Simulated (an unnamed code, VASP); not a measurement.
Two plane-wave programs on HfNb3F

```
CELL_PARAMETERS angstrom
3.78525 0.00000 0.00000
-1.89262 3.27812 0.00000
0.00000 0.00000 6.77651
ATOMIC_POSITIONS crystal
Hf 0.00000 0.00000 0.00000
Nb 0.33333 0.66667 0.81432
Nb 0.33333 0.66667 0.18568
Nb 0.33333 0.66667 0.50000
F 0.00000 0.00000 0.50000
```

Alike in both runs: task relaxation of cell and atoms; functional PBE; k mesh 6 × 6 × 4; occupations gaussian, width 0.1 eV; no spin polarisation.

|  | VASP | unnamed code |
| --- | --- | --- |
| version | VASP 6.6.1 | unnamed code |
| potentials or method | VASP PAW PBE potentials, release 64 (Hf_pv, Nb_sv, F), cutoff 600 eV | scalar-relativistic, plane waves, PAW |
| valence electrons in the cell | 56 | 72 |

```csv
,VASP,unnamed code,unnamed code less VASP
"gap on the k mesh at the Fermi level, each at its own relaxed structure (eV)",none,none,-
relaxed volume (Å³/atom),19.38,19.66,+0.281
relaxed cell length with the largest relative difference (Å),9.234,9.473,+0.2383
```

A gap of «none» marks a metal or a gap that the smearing closes. VASP's potentials hold 56 valence electrons a cell and the unnamed code's 72, so a difference there can come from the potentials and not from the codes.

Neither program's run includes spin-orbit coupling. Noted on VASP's run: the volume moved by over 15 %.

Cost of the runs:

- unnamed code: 129 s of wall time on 1 thread of an Intel Xeon Platinum 8259CL (Skylake/Cascade Lake), started by `dft run input.yaml --threads 1 --pin off --max-ram 2560MiB --backend cpu --events-out ev --progress --plain --runs-dir out`.

Each time is that of a single run on a shared host, so it is rough. The unnamed code's time covers its whole relaxation, of 16 steps. The unnamed code was a development build. These times show the scale of the cost.
